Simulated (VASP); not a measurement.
S8: relaxation of cell and atoms with PBE+D3(BJ)

S8, in a box:

```xyz
8
Lattice="16.8292 0.0000 0.0000 0.0000 16.8292 0.0000 0.0000 0.0000 20.4474" Properties=species:S:1:pos:R:3 pbc="T T T"
S     6.0563    8.4146    8.5137
S     6.7472    6.7472    9.4800
S     6.7472   10.0820    9.4800
S     8.4146    6.0563    8.5137
S     8.4146   10.7729    8.5137
S    10.0820    6.7472    9.4800
S    10.0820   10.0820    9.4800
S    10.7729    8.4146    8.5137
```

| Property | Result |
| --- | --- |
| Program | VASP 6.6.1 |
| Task | relaxation of cell and atoms |
| Functional | PBE |
| Dispersion | D3(BJ) |
| Potentials or basis | VASP PAW PBE potentials, release 64 (S) |
| Cutoff | 600 eV |
| k mesh | 2 × 2 × 1 |
| Occupations | gaussian, width 0.02 eV |
| Spin | no spin polarisation |
| Dipole correction | no |
| Further INCAR settings | ALGO = Normal; EDIFF = 1e-07; IBRION = 2; EDIFFG = -0.02; NSW = 90; ISIF = 3 |

The relaxed cell is a = 16.887 Å, b = 16.887 Å, c = 20.483 Å, α = 90.00°, β = 90.00°, γ = 90.00°. The space group after relaxing (to 0.1 Å) is P4mm (No. 99) and the energy gained by relaxing is 1.2 meV/atom. The ionic steps are 3. The largest force after relaxing is 0.019 eV/Å. The gap between the frontier levels is 3.41 eV and the dispersion energy per atom is -0.073 eV.

Forces in eV/Å, atoms in the order of the input:
```
S   -0.008  0.000  0.017
S   -0.007 -0.007 -0.017
S   -0.007  0.007 -0.017
S    0.000 -0.008  0.017
S    0.000  0.008  0.017
S    0.007 -0.007 -0.017
S    0.007  0.007 -0.017
S    0.008  0.000  0.017
```

The path:
```
step  energy change (eV)  largest force (eV/Å)  pressure (GPa)  volume (Å³)
   1              0.0000                0.2270            0.03      5791.14
   2              0.0062                0.3002           -0.04      5907.30
   3             -0.0093                0.0194            0.00      5841.21
```

Final structure:
```
S
1.0
    16.88720    0.00000    0.00000
     0.00000   16.88720    0.00000
     0.00000    0.00000   20.48271
S
8
Direct
  0.35969 0.50000 0.41619
  0.40080 0.40080 0.46381
  0.40080 0.59920 0.46381
  0.50000 0.35969 0.41619
  0.50000 0.64031 0.41619
  0.59920 0.40080 0.46381
  0.59920 0.59920 0.46381
  0.64031 0.50000 0.41619
```

Levels at points of the mesh, in eV from the valence-band top:
```tsv
k point	band 21	band 22	band 23	band 24	band 25	band 26	band 27	band 28
(0.00, 0.00, 0.00)	-0.33	-0.07	-0.07	0.00	3.41	3.41	3.73	4.57
(0.50, 0.00, 0.00)	-0.33	-0.07	-0.07	0.00	3.41	3.41	3.73	4.57
(0.50, 0.50, 0.00)	-0.33	-0.07	-0.07	0.00	3.41	3.41	3.73	4.57
```

Wall time 23 min on 2 MPI ranks on AMD EPYC 9R45 96-Core Processor (Zen 5), with other jobs on the host, peak memory 2.5 GiB a rank.

Caveat: the relaxation moved the vacuum too, so the length across it says nothing of the material.
